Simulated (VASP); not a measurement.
SmAuSe3:

```
Sm Se Au
1.0
     4.81443    0.00000    0.00000
     0.00000    4.81443    0.00000
     0.00000    0.00000    4.81443
Sm Se Au
1 3 1
Direct
  0.00000 0.00000 0.00000
  0.00000 0.50000 0.50000
  0.50000 0.00000 0.50000
  0.50000 0.50000 0.00000
  0.50000 0.50000 0.50000
```

The cell was built from a structure type or drawn by symmetry, and may not be a known phase.

```yaml
Program: VASP 6.6.1
Task: relaxation of cell and atoms
Functional: PBE
Potentials_or_basis: VASP PAW PBE potentials, release 64 (Sm_3, Se, Au), 4f in core
Cutoff: 500 eV
k_mesh: 4 × 4 × 4
Occupations: gaussian, width 0.1 eV
Spin: no spin polarisation
```

At the start: pressure 15.1 GPa; volume 22.32 Å³/atom.

Problem. Where does the relaxation end?

Solution. Over 3 steps the energy falls by 147.8 meV/atom and the volume is 25.98 Å³/atom (+16.4 %); space group Pm-3m (No. 221, to 0.1 Å) before and after.

Step by step:
```tsv
step	energy change (eV)	largest force (eV/Å)	pressure (GPa)	volume (Å³)
1	0.0000	0.0000	15.14	111.59
2	-0.2317	0.0000	-7.23	149.24
3	-0.7390	0.0000	-0.17	129.91
```

Final structure:
```
CELL_PARAMETERS angstrom
5.06465 0.00000 0.00000
0.00000 5.06465 0.00000
0.00000 0.00000 5.06465
ATOMIC_POSITIONS crystal
Sm 0.00000 0.00000 0.00000
Se 0.00000 0.50000 0.50000
Se 0.50000 0.00000 0.50000
Se 0.50000 0.50000 0.00000
Au 0.50000 0.50000 0.50000
```

Caveat: the volume moved by over 15 % at a fixed basis, so the end points are rough; the run has no spin polarisation.

Run time: the PBE cell relaxation behind this (5 atoms in its input) needed 87 s of wall time on one MPI rank of Intel Xeon Platinum 8259CL (Skylake/Cascade Lake). Command: `mpirun -np 1 vasp_std > vasp.out`. The host was shared, so the time is rough.
